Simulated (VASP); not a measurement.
Input of a VASP 6.6.1 run:

Contents of INCAR:

```
  PREC = Accurate
  ENCUT = 600
  EDIFF = 1E-6
  ISMEAR = -1
  SIGMA = 0.02
  LREAL = False
  LASPH = True
  NELM = 120
  ALGO = Normal
  ISIF = 2
  LWAVE = False
  LCHARG = False
  GGA = PE
  NBANDS = 26
  GGA_COMPAT = False
```

The input KPOINTS:

```
regular mesh
0
Gamma
  6 6 4
```

POSCAR

```
In2PN
1.0
    3.8418300257      0.0000000000      0.0000000000
   -1.9209150128      3.3271223993      0.0000000000
    0.0000000000      0.0000000000      6.3756418354
N P In
1 1 2
Direct
    0.6666666667      0.3333333333      0.0017448151
    0.3333333333      0.6666666667      0.4937265292
    0.6666666667      0.3333333333      0.6612262901
    0.3333333333      0.6666666667      0.0933023656
```

Potentials or basis: VASP PAW PBE potentials, release 64 (N, P, In_d).

Run with:

```sh
$ cat potpaw_PBE.64/N/POTCAR potpaw_PBE.64/P/POTCAR potpaw_PBE.64/In_d/POTCAR > POTCAR
$ mpirun -np 1 vasp_std > vasp.out
```

Predict the pressure.

2.6 GPa.

What does it give for the largest force?

0.084 eV/Å.

Predict the band gap on the k mesh.

zero (bands 18 and 19 overlap by 0.06 eV).

Forces in eV/Å, atoms in the order of the input:
```
N    0.000  0.000  0.078
P    0.000  0.000 -0.084
In   0.000  0.000  0.008
In   0.000  0.000 -0.002
```

Caveat: semilocal functionals underestimate gaps, and a narrow one can read as zero; spin-orbit coupling is left out, which moves the levels of the heavy elements.

Time and hardware: the PBE single point behind this (4 atoms in its input) took 84 s (wall time) on one MPI rank of Intel Xeon 8481C. The host was shared, so the time is rough.
